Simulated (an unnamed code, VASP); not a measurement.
## Two plane-wave programs on BaO

```
Ba O
1.0
     0.00000    2.73146    2.73146
     2.73146    0.00000    2.73146
     2.73146    2.73146    0.00000
Ba O
1 1
Direct
  0.00000 0.00000 0.00000
  0.50000 0.50000 0.50000
```

Alike in both runs: task single point; functional PBEsol; k mesh 8 × 8 × 8; no spin polarisation.

|  | VASP | unnamed code |
| --- | --- | --- |
| version | VASP 6.6.1 | unnamed code |
| potentials or method | VASP PAW PBE potentials, release 64 (Ba_sv, O) | PAW with the unnamed code's default frozen-core files, scalar-relativistic |
| plane-wave cutoff (eV) | 600 | 420 |
| occupations | gaussian, width 0.01 eV | fixed |
| valence electrons in the cell | 16 | 16 |

The unnamed code gave:

* gap on the k mesh at the Fermi level (eV): 1.78
* pressure (GPa): 1.2

Question: Which values does VASP return?

Answer: gap on the k mesh at the Fermi level (eV): 1.71; pressure (GPa): 3.1.

VASP's potentials were made for PBE, not for PBEsol.

Neither program's run includes spin-orbit coupling.

Cost of the runs:

- unnamed code: 1.5 s of wall time on 1 thread of an Arm Neoverse V2, started by `dft run input.yaml --threads 1 --pin off --max-ram 3072MiB --backend cpu --events-out ev --progress --plain --runs-dir out`.

Each time is that of a single run on a host shared with other jobs, which can slow it. A run may also have computed things that aren't shown. The unnamed code was a development build. These times show the scale of the cost.
